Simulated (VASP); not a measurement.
# Tl2As3 (R-3m) in VASP: single point with PBE

Aim: the single point of Tl2As3 with PBE.

All numbers are computed with VASP 6.6.1; they aren't measurements. Logs are shortened: lines on timing, memory, paths and dates and some standing lists are left out, and cuts for length are marked.

## (1) The cell of the first run

The structure is trigonal, space group R-3m (No. 166). Conventional cell: a = 4.050 Å, b = 4.050 Å, c = 28.159 Å, α = 90.00°, β = 90.00°, γ = 120.00°. Tl (site symmetry 3m) has 6 As at 2.91 to 3.33 Å within 3.8 Å. Within 3.8 Å of As (site symmetry -3m) lie 6 Tl at 2.91 Å. As (site symmetry 3m) has 3 As at 2.63 Å and 3 Tl at 3.33 Å within 3.5 Å.

## (2) Single point, PBE

INCAR

```
SYSTEM = Tl2As3
PREC     = Accurate       ! precision mode
ENCUT    = 520            ! plane-wave cutoff, eV
EDIFF    = 1E-6           ! SCF threshold, eV
ISMEAR   = 0              ! smearing method
SIGMA    = 0.1            ! smearing width, eV
LREAL    = .FALSE.        ! projectors in reciprocal space
LASPH    = .TRUE.         ! aspherical terms in the spheres
NELM     = 100            ! most SCF steps
ALGO     = Normal         ! electronic algorithm
ISIF     = 2              ! what is computed and relaxed
LWAVE    = .FALSE.        ! write WAVECAR
LCHARG   = .FALSE.        ! write CHGCAR
GGA      = PE             ! functional
NBANDS   = 28             ! bands
```

KPOINTS

```
regular mesh
0
G
  12 12 12
  0 0 0
```

POSCAR

```
Tl2As3
1.0
    2.0251223957      1.1692049603      9.3862850354
   -2.0251223957      1.1692049603      9.3862850354
    0.0000000000     -2.3384099206      9.3862850354
Tl As
2 3
Direct
    0.3946350224      0.3946350224      0.3946350224
    0.6053649776      0.6053649776      0.6053649776
    0.0000000000      0.0000000000      0.0000000000
    0.1879277515      0.1879277515      0.1879277515
    0.8120722485      0.8120722485      0.8120722485
```

Potentials or basis: VASP PAW PBE potentials, release 64 (Tl_d, As).

On the command line:

```bash
> cat potpaw_PBE.64/Tl_d/POTCAR potpaw_PBE.64/As/POTCAR > POTCAR
> mpirun -np 1 vasp_std > vasp.out
```

OUTCAR:

```text
SYSTEM = Tl2As3
   PREC = Accurate
   ENCUT = 520
   EDIFF = 1E-6
   ISMEAR = 0
   LREAL = .FALSE.
   LASPH = .TRUE.
   NELM = 100
   ISIF = 2
   GGA = PE

 ion  position               nearest neighbor table
   1  0.395  0.395  0.395-   3 2.91   3 2.91   3 2.91   5 3.33   5 3.33   5 3.33
   2  0.605  0.605  0.605-   3 2.91   3 2.91   3 2.91   4 3.33   4 3.33   4 3.33
   3  0.000  0.000  0.000-   2 2.91   2 2.91   1 2.91   1 2.91   2 2.91   1 2.91
   4  0.188  0.188  0.188-   5 2.63   5 2.63   5 2.63   2 3.33   2 3.33   2 3.33
   5  0.812  0.812  0.812-   4 2.63   4 2.63   4 2.63   1 3.33   1 3.33   1 3.33

  LATTYP: Found a trigonal (rhomboedric) cell.
 ALAT       =     9.6731849834
 COS(alpha) =     0.9123415953

  Lattice vectors:

 A1 = (   2.0251223957,   1.1692049603,   9.3862850354)
 A2 = (  -2.0251223957,   1.1692049603,   9.3862850354)
 A3 = (   0.0000000000,  -2.3384099206,   9.3862850354)

Analysis of symmetry for initial positions (statically):
=====================================================================
 Subroutine PRICEL returns:
 Original cell was already a primitive cell.

 Routine SETGRP: Setting up the symmetry group for a
 trigonal (rhombohedral) supercell.

 Subroutine GETGRP returns: Found 12 space group operations
 (whereof 12 operations were pure point group operations)
 out of a pool of 12 trial point group operations.

The static configuration has the point symmetry D_3d.

Analysis of symmetry for dynamics (positions and initial velocities):
=====================================================================
 Subroutine PRICEL returns:
 Original cell was already a primitive cell.

 Routine SETGRP: Setting up the symmetry group for a
 trigonal (rhombohedral) supercell.

 Subroutine GETGRP returns: Found 12 space group operations
 (whereof 12 operations were pure point group operations)
 out of a pool of 12 trial point group operations.

The dynamic configuration has the point symmetry D_3d.

 Subroutine INISYM returns: Found 12 space group operations
 (whereof 12 operations are pure point group operations),
 and found     1 'primitive' translations

----------------------------------------------------------------------------------------

                                     Primitive cell

  volume of cell :     133.3481

  direct lattice vectors                    reciprocal lattice vectors
     2.025122396  1.169204960  9.386285035     0.246898657  0.142547006  0.035512807
    -2.025122396  1.169204960  9.386285035    -0.246898657  0.142547006  0.035512807
     0.000000000 -2.338409921  9.386285035     0.000000000 -0.285094012  0.035512807

  length of vectors
     9.673184983  9.673184983  9.673184983     0.287297329  0.287297329  0.287297329

  position of ions in fractional coordinates (direct lattice)
     0.394635022  0.394635022  0.394635022
     0.605364978  0.605364978  0.605364978
     0.000000000  0.000000000  0.000000000
     0.187927751  0.187927751  0.187927751
     0.812072249  0.812072249  0.812072249

  ion indices of the primitive-cell ions
   primitive index   ion index
                 1           1
                 2           2
                 3           3
                 4           4
                 5           5

----------------------------------------------------------------------------------------

 KPOINTS: regular mesh

Automatic generation of k-mesh.
 Grid dimensions read from file:
 generate k-points for:   12   12   12

 Generating k-lattice:

  Cartesian coordinates                     Fractional coordinates (reciprocal lattice)
     0.020574888  0.011878917  0.002959401     0.083333333  0.000000000 -0.000000000
    -0.020574888  0.011878917  0.002959401     0.000000000  0.083333333 -0.000000000
     0.000000000 -0.023757834  0.002959401    -0.000000000 -0.000000000  0.083333333

  Length of vectors
     0.023941444  0.023941444  0.023941444

  Shift w.r.t. Gamma in fractional coordinates (k-lattice)
     0.000000000  0.000000000  0.000000000

 Subroutine IBZKPT returns following result:
 ===========================================

 Found    189 irreducible k-points:

 Following reciprocal coordinates:
            Coordinates               Weight
  0.000000  0.000000  0.000000      1.000000
  0.083333  0.000000 -0.000000      6.000000
  0.166667  0.000000 -0.000000      6.000000
  0.250000  0.000000  0.000000      6.000000
  0.333333  0.000000 -0.000000      6.000000
  0.416667  0.000000  0.000000      6.000000
[... 16 lines left out ...]
  0.500000  0.166667 -0.000000     12.000000
 -0.416667  0.166667 -0.000000     12.000000
 [... further k-points ...]
   k-points           NKPTS =    189   k-points in BZ     NKDIM =    189   number of bands    NBANDS=     28
   number of dos      NEDOS =    301   number of ions     NIONS =      5
   total plane-waves  NPLWV = 373248
   dimension x,y,z NGX =    72 NGY =   72 NGZ =   72
   dimension x,y,z NGXF=   144 NGYF=  144 NGZF=  144
   ions per type =               2   3
   NGX,Y,Z   is equivalent  to a cutoff of  12.37, 12.37, 12.37 a.u.
   NGXF,Y,Z  is equivalent  to a cutoff of  24.75, 24.75, 24.75 a.u.
 SYSTEM =  Tl2As3
   PREC   = accura    normal or accurate (medium, high low for compatibility)
   ISTART =      0    job   : 0-new  1-cont  2-samecut
   ICHARG =      2    charge: 1-file 2-atom 10-const
   ISPIN  =      1    spin polarized calculation?
   LNONCOLLINEAR =      F non collinear calculations
   LSORBIT =      F    spin-orbit coupling
   LASPH  =      T    aspherical Exc in radial PAW
   ENCUT  =  520.0 eV  38.22 Ry    6.18 a.u.  17.99 17.99 17.99*2*pi/ulx,y,z
   NELM   =    100;   NELMIN=  2; NELMDL= -5     # of ELM steps
   EDIFF  = 0.1E-05   stopping-criterion for ELM
   LREAL  =      F    real-space projection
   EDIFFG = 0.1E-04   stopping-criterion for IOM
   NSW    =      0    number of steps for IOM
   IBRION =     -1    ionic relax: 0-MD 1-quasi-New 2-CG
   NFREE  =      0    steps in history (QN), initial steepest desc. (CG)
   ISIF   =      2    stress and relaxation
   ISYM   =      2    0-nonsym 1-usesym 2-fastsym
   POTIM  = 0.5000    time-step for ionic-motion
   TEBEG  =    0.0;   TEEND  =   0.0 temperature during run
   PSTRESS=    0.0 pullay stress
   NELECT =      41.0000    total number of electrons
   NUPDOWN=      -1.0000    fix difference up-down
   EMIN   =  10.00;   EMAX   =-10.00  energy-range for DOS
   EFERMI =   0.00;   METHOD = LEGACY
   ISMEAR =     0;   SIGMA  =   0.10  broadening in eV -4-tet -1-fermi 0-gaus
   EFERMI_NEDOS =   21; number of points for ismear=-14 and -15
   IALGO  =     38    algorithm
   IMIX   =      4    mixing-type and parameters
     AMIX     =   0.40;   BMIX     =  1.00
     AMIX_MAG =   1.60;   BMIX_MAG =  1.00
  volume/ion in A,a.u.               =      26.67       179.98
  Fermi-wavevector in a.u.,A,eV,Ry     =   1.104945  2.088042 16.611386  1.220902
  Thomas-Fermi vector in A             =   2.241425
   LORBIT       =      0    0 simple, 1 ext, 2 COOP (PROOUT), +10 PAW based schemes
   GGA     = PE    functional components
   LHFCALC =     F    Hartree Fock is set to
   AEXX    =    0.0000 exact exchange contribution
   IVDW    =     0    specifies the selected vdW correction
   LEPSILON=     F    determine dielectric tensor
   LRPA    =     F    only Hartree local field effects (RPA)
 non-spin polarized calculation
 Gauss-broadening in eV      SIGMA  =   0.10
  energy-cutoff  :      520.00
  volume of cell :      133.35
 maximum number of plane-waves:      3620
   NGX = 35   NGY = 35   NGZ = 35

 number of electron      41.0000003 magnetization

 Free energy of the ion-electron system (eV)
  ---------------------------------------------------
  ext. energy  EPLUGINS =         0.00000000
  ---------------------------------------------------
  free energy    TOTEN  =       -17.99059348 eV

  energy without entropy =      -17.97856320  energy(sigma->0) =      -17.98457834

 E-fermi :   4.6723     XC(G=0):  -9.5985

 val. band max:        4.6689689383   @ k =   0.1667   0.0000  -0.0000
 cond. band min:       4.6739502290   @ k =   0.1667   0.1667  -0.0000
 fundamental gap:      0.0049812908
 Fermi energy:         4.6722845478

 k-point     1 :       0.0000    0.0000    0.0000
  band No.  band energies     occupation
      1      -8.6595      2.00000
      2      -6.7885      2.00000
      3      -6.4396      2.00000
      4      -6.4396      2.00000
      5      -6.3842      2.00000
      6      -6.3842      2.00000
[... 20 lines left out ...]
     27       9.1968      0.00000
     28      11.2793      0.00000

 k-point     2 :       0.0833    0.0000   -0.0000
  band No.  band energies     occupation
      1      -8.5926      2.00000
      2      -6.8413      2.00000
      3      -6.4321      2.00000
      4      -6.3940      2.00000
      5      -6.3775      2.00000
      6      -6.3758      2.00000
[... 20 lines left out ...]
     27       9.3717      0.00000
     28      10.6766      0.00000

 k-point     3 :       0.1667    0.0000   -0.0000
  band No.  band energies     occupation
      1      -8.3950      2.00000
      2      -6.9273      2.00000
      3      -6.4172      2.00000
      4      -6.4146      2.00000
      5      -6.3770      2.00000
      6      -6.3550      2.00000
[... 20 lines left out ...]
     27       9.7092      0.00000
     28       9.7430      0.00000

 k-point     4 :       0.2500    0.0000    0.0000
  band No.  band energies     occupation
      1      -8.0787      2.00000
      2      -6.9975      2.00000
      3      -6.4509      2.00000
      4      -6.4015      2.00000
      5      -6.3912      2.00000
      6      -6.3616      2.00000
[... 578 lines left out ...]
     27       9.4350      0.00000
     28       9.9785      0.00000

 k-point    23 :       0.5000    0.1667   -0.0000
  band No.  band energies     occupation
      1      -7.2021      2.00000
      2      -6.9334      2.00000
      3      -6.5012      2.00000
      4      -6.3874      2.00000
      5      -6.3853      2.00000
      6      -6.3718      2.00000
[... 20 lines left out ...]
     27       9.8188      0.00000
     28      10.2203      0.00000

 k-point    24 :      -0.4167    0.1667   -0.0000
  band No.  band energies     occupation
      1      -7.1499      2.00000
      2      -6.7773      2.00000
      3      -6.5138      2.00000
      4      -6.3919      2.00000
      5      -6.3858      2.00000
      6      -6.3470      2.00000
[... 20 lines left out ...]
     27      10.0626      0.00000
     28      10.5432      0.00000

 [... further k-points ...]
[... 5 lines left out ...]
  --------------------------------------------------------------------------------------
  -------------------------------------------------------------------------------------
  Total        0.0230744      0.0230744      0.0277954      0.0000000     -0.0000000      0.0000000
  in kB        0.2772386      0.2772386      0.3339620      0.0000000     -0.0000000      0.0000000
  external PRESSURE =       0.2961464 kB  Pullay stress =       0.0000000 kB

 VOLUME and BASIS-vectors are now :
 -----------------------------------------------------------------------------
  energy-cutoff  :      520.00
  volume of cell :      133.35
      direct lattice vectors                 reciprocal lattice vectors
     2.025122396  1.169204960  9.386285035     0.246898657  0.142547006  0.035512807
    -2.025122396  1.169204960  9.386285035    -0.246898657  0.142547006  0.035512807
     0.000000000 -2.338409921  9.386285035     0.000000000 -0.285094012  0.035512807

 POSITION                                       TOTAL-FORCE (eV/Angst)
 -----------------------------------------------------------------------------------
      0.00000      0.00000     11.11247         0.000000      0.000000      0.009310
      0.00000      0.00000     17.04638         0.000000      0.000000     -0.009310
      0.00000      0.00000      0.00000         0.000000     -0.000000      0.000000
      0.00000      0.00000      5.29183         0.000000      0.000000      0.018819
      0.00000      0.00000     22.86702         0.000000     -0.000000     -0.018819
 -----------------------------------------------------------------------------------
    total drift:                               -0.000000      0.000000     -0.000000

  FREE ENERGIE OF THE ION-ELECTRON SYSTEM (eV)
  ---------------------------------------------------
  free  energy   TOTEN  =       -17.9905934847 eV

  energy  without entropy=      -17.9785632032  energy(sigma->0) =      -17.98457834
```

Wall time 29 min (1 thread of Intel Xeon 6975P-C (Granite Rapids), shared host); peak memory 1.1 GiB.

What came out:

* Free energy: -17.9906 eV
* Pressure: 0.0 GPa
* Largest force: 0.019 eV/Å
* Band gap on the k mesh: zero (an odd number of electrons rules out a gap without spin polarisation)

Forces in eV/Å, atoms in the order of the input:
```
Tl   0.000  0.000  0.009
Tl   0.000  0.000 -0.009
As   0.000  0.000  0.000
As   0.000  0.000  0.019
As   0.000  0.000 -0.019
```

Caveat: spin-orbit coupling is left out, which moves the levels of the heavy elements; an odd number of electrons without spin polarisation forces a metal; a magnetic or distorted state may lie lower.
